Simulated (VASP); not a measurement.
# BP: single point with r2SCAN

The system is BP.

```
B P
1.0
     0.01418    2.26900    2.26900
     2.28318    0.00000    2.28318
     2.26900    2.26900    0.01418
B P
1 1
Direct
  0.00000 0.00000 0.00000
  0.75000 0.75000 0.75000
```

This cell differs from its parent crystal: strain +0.0125 x Voigt [0, 0, 0, 0, 1, 0].

* Program: VASP 6.6.1
* Task: single point
* Functional: r2SCAN
* Potentials or basis: VASP PAW PBE potentials, release 64 (B, P)
* Cutoff: 520 eV
* k mesh: 10 × 10 × 10
* Occupations: gaussian, width 0.05 eV
* Spin: no spin polarisation
* Dipole correction: no
* Further INCAR settings: ALGO = Normal; EDIFF = 1e-06; NBANDS = 11

| Quantity | Value |
| --- | --- |
| Pressure | -0.6 GPa |
| Largest force | 0.084 eV/Å |
| Band gap on the k mesh | 1.42 eV (least direct gap 3.49 eV) |

Forces in eV/Å, atoms in the order of the input:
```
B    0.000 -0.084  0.000
P    0.000  0.084  0.000
```

Stress tensor (GPa, compression positive):
```
-0.63  0.00 -2.67
 0.00 -0.66  0.00
-2.67  0.00 -0.63
```

Levels at points of the mesh, in eV from the valence-band top:
| k point | band 1 | band 2 | band 3 | band 4 | band 5 | band 6 | band 7 | band 8 |
| --- | --- | --- | --- | --- | --- | --- | --- | --- |
| (0.00, 0.00, 0.00) | -16.28 | -0.03 | -0.02 | 0.00 | 3.49 | 3.61 | 3.76 | 8.00 |
| (0.50, 0.00, 0.00) | -12.73 | -9.52 | -1.93 | -1.92 | 4.03 | 4.91 | 5.06 | 10.86 |
| (0.00, 0.50, 0.00) | -12.84 | -9.51 | -1.84 | -1.84 | 4.21 | 4.98 | 5.12 | 10.95 |
| (0.50, 0.50, 0.00) | -11.12 | -9.15 | -4.36 | -4.36 | 1.52 | 1.89 | 13.03 | 13.04 |
| (0.50, 0.00, 0.50) | -11.12 | -9.14 | -4.46 | -4.27 | 1.48 | 1.93 | 13.00 | 13.10 |

It took 2.4 min on 1 thread of Intel(R) Xeon(R) Platinum 8175M CPU @ 2.50GHz (Skylake/Cascade Lake), on a shared host, peak memory 0.17 GiB.

Caveat: the cell differs from its parent crystal (strain +0.0125 x Voigt [0, 0, 0, 0, 1, 0]); the PAW data sets were made with another functional, which shifts forces and pressure a little. A k mesh can miss the band edges.
